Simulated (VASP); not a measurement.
Here is a VASP 6.6.1 calculation.

INCAR

```
ALGO = Normal ; DIPOL = 0.5 0.5 0.318
EDIFF = 1E-6 ; ENCUT = 520
GGA = PE ; IDIPOL = 3
ISIF = 2 ; ISMEAR = 0
IVDW = 12 ; LASPH = True
LCHARG = False ; LDIPOL = True
LREAL = False ; LWAVE = False
NBANDS = 53 ; NELM = 100
PREC = Accurate ; SIGMA = 0.1
```

The input KPOINTS:

```
k-points
0
Gamma
  6 6 1
```

File POSCAR:

```
SiW6
1.0
    4.4682526257      0.0000000000      0.0000000000
   -2.2341263128      3.8696202844      0.0000000000
    0.0000000000      0.0000000000     21.6259061357
W Si
6 1
Direct
    0.6666666667      0.3333333333      0.1849633479
    0.3333333333      0.6666666667      0.2271386095
    0.0000000000      0.0000000000      0.2693138710
    0.6666666667      0.3333333333      0.3085097946
    0.3333333333      0.6666666667      0.3483008428
    0.0000000000      0.0000000000      0.3849968683
    0.1111111111      0.2222222222      0.5005989607
```

Potentials or basis: VASP PAW PBE potentials, release 64 (W_sv, Si).

Command:

```bash
$ cat potpaw_PBE.64/W_sv/POTCAR potpaw_PBE.64/Si/POTCAR > POTCAR
$ mpirun -np 1 vasp_std > vasp.out
```

(1) Predict the largest force.

(2) What does it give for the band gap on the k mesh?

## Answers

(1) 2.389 eV/Å.

(2) zero (bands 44 and 45 overlap by 0.34 eV).

Caveat: spin-orbit coupling is left out, which moves the levels of the heavy elements.

The PBE+D3(BJ) single point behind this (7 atoms in its input) took 10 min on one MPI rank of Intel Xeon Platinum 8259CL (Skylake/Cascade Lake). The host was shared, so the time is rough.
